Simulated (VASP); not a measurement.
A run of VASP 6.6.1:

INCAR

```
PREC = Accurate
ENCUT = 600
EDIFF = 1E-6
ISMEAR = 0
SIGMA = 0.1
LREAL = F
LASPH = T
NELM = 120
ALGO = Normal
ISIF = 2
LWAVE = F
LCHARG = T
GGA = PE
LELF = T
LVHAR = T
NBANDS = 38
GGA_COMPAT = F
```

Contents of KPOINTS:

```
Automatic mesh
0
Gamma
  10 10 10
```

Contents of POSCAR:

```
MgNi3Te4
1.0
   -3.0042903677      3.0042903677      5.7296777298
    3.0042903677     -3.0042903677      5.7296777298
    3.0042903677      3.0042903677     -5.7296777298
Mg Ni Te
1 3 4
Direct
    0.0000000000      0.0000000000      0.0000000000
    0.7500000000      0.2500000000      0.5000000000
    0.5000000000      0.5000000000      0.0000000000
    0.2500000000      0.7500000000      0.5000000000
    0.4155820875      0.4155820875      0.5532088417
    0.1376267543      0.5844179125      0.0000000000
    0.8623732457      0.8623732457      0.4467911583
    0.5844179125      0.1376267543      0.0000000000
```

Potentials or basis: VASP PAW PBE potentials, release 64 (Mg, Ni, Te).

The run is started by

```sh
$ cat potpaw_PBE.64/Mg/POTCAR potpaw_PBE.64/Ni/POTCAR potpaw_PBE.64/Te/POTCAR > POTCAR
$ mpirun -np 1 vasp_std > vasp.out
```

Hardware: 1 thread of Intel Xeon 8259CL, with other jobs on the host.

Task: How long does it take, and how much memory?

Result: Wall time 57 min on 1 thread of Intel Xeon 8259CL, on a shared host, peak memory 1.1 GiB. Counts: scf iterations 18, k points 102.
